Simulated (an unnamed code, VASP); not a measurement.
Ga3BSb2 in VASP and in the unnamed code

```
Ga B Sb
1.0
     3.03713    0.00000    0.00000
     0.00000    3.03713    0.00000
     0.00000    0.00000   13.22025
Ga B Sb
3 1 2
Direct
  0.00000 0.00000 0.89730
  0.00000 0.00000 0.10270
  0.00000 0.00000 0.50000
  0.50000 0.50000 0.00000
  0.50000 0.50000 0.30069
  0.50000 0.50000 0.69931
```

Change from the starting cell: species swapped into the Li3Tl2Cd type (P4/mmm, No. 123).

Alike in both runs: functional PBE; k mesh 12 × 12 × 4; occupations gaussian, width 0.1 eV; no spin polarisation.

The unnamed code relaxed the structure, and its values are those at the end. VASP's run is a single point on that final structure, the one shown.

|  | VASP | unnamed code |
| --- | --- | --- |
| version | VASP 6.6.1 | unnamed code |
| potentials or method | VASP PAW PBE potentials, release 64 (Ga_d, B, Sb) | scalar-relativistic, plane waves, PAW |
| plane-wave cutoff (eV) | 520 | 420 |
| valence electrons in the cell | 52 | 72 |

```csv
,VASP,unnamed code,unnamed code less VASP
gap on the k mesh at the Fermi level (eV),none,none,-
pressure (GPa),0.0,0.0,-0.02
```

A gap of «none» marks a metal or a gap that the smearing closes. The functional is the same, so the differences come from potentials, cutoffs and numerics. VASP's potentials hold 52 valence electrons a cell and the unnamed code's 72, so a difference there can come from the potentials and not from the codes.

Neither program's run includes spin-orbit coupling.

How long it took:

|  | VASP | unnamed code |
| --- | --- | --- |
| wall time | not given | 55 s |
| run on | 1 core | 1 thread |
| processor | Intel Xeon Platinum 8259CL (Skylake/Cascade Lake) | AMD EPYC 9R45 (Zen 5) |
| launch command | `mpirun -np 1 vasp_std > vasp.out` | `dft run input.yaml --threads 1 --pin off --max-ram 2560MiB --backend cpu --events-out ev --progress --plain --runs-dir out` |

Each run was timed once on a shared host, so it is rough. The unnamed code's time covers its whole relaxation, of 5 steps. The unnamed code was a development build. These times show the scale of the cost.
